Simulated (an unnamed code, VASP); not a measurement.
## Cu in VASP and in the unnamed code

```
Cu
1.0
     0.00000    1.80750    1.80750
     1.80750    0.00000    1.80750
     1.80750    1.80750    0.00000
Cu
1
Direct
  0.00000 0.00000 0.00000
```

Alike in both runs: task single point; functional PBE; k mesh 6 × 6 × 6; occupations fermi-dirac, width 0.06 eV; no spin polarisation.

|  | VASP | unnamed code |
| --- | --- | --- |
| version | VASP 6.6.1 | unnamed code |
| potentials or method | VASP PAW PBE potentials, release 64 (Cu), cutoff 600 eV | all-electron LAPW, scalar-relativistic |

The unnamed code gave:

| Quantity | Value |
| --- | --- |
| gap on the k mesh at the Fermi level (eV) | none |
| pressure (GPa) | 2.9 |

Problem. Which values does VASP return?

Solution. gap on the k mesh at the Fermi level (eV): none; pressure (GPa): 3.5.

A gap of «none» marks a metal or a gap that the smearing closes. The unnamed code ran all-electron here, and VASP with PAW potentials.

The k mesh is coarse, so the values compare programs but aren't converged. Noted on the unnamed code's run: the k mesh is thin for a metal, which can move the energy by tens of meV per atom.

Time and hardware:

- unnamed code: 1.6 s of wall time on 1 thread of an Arm Neoverse V2, started by `dft run input.yaml --threads 1 --pin off --max-ram 3072MiB --backend cpu --events-out ev --progress --plain --runs-dir out`.

Each run was timed once on a shared host, so it is rough. A time includes anything else that the run computed. The unnamed code was a development build.
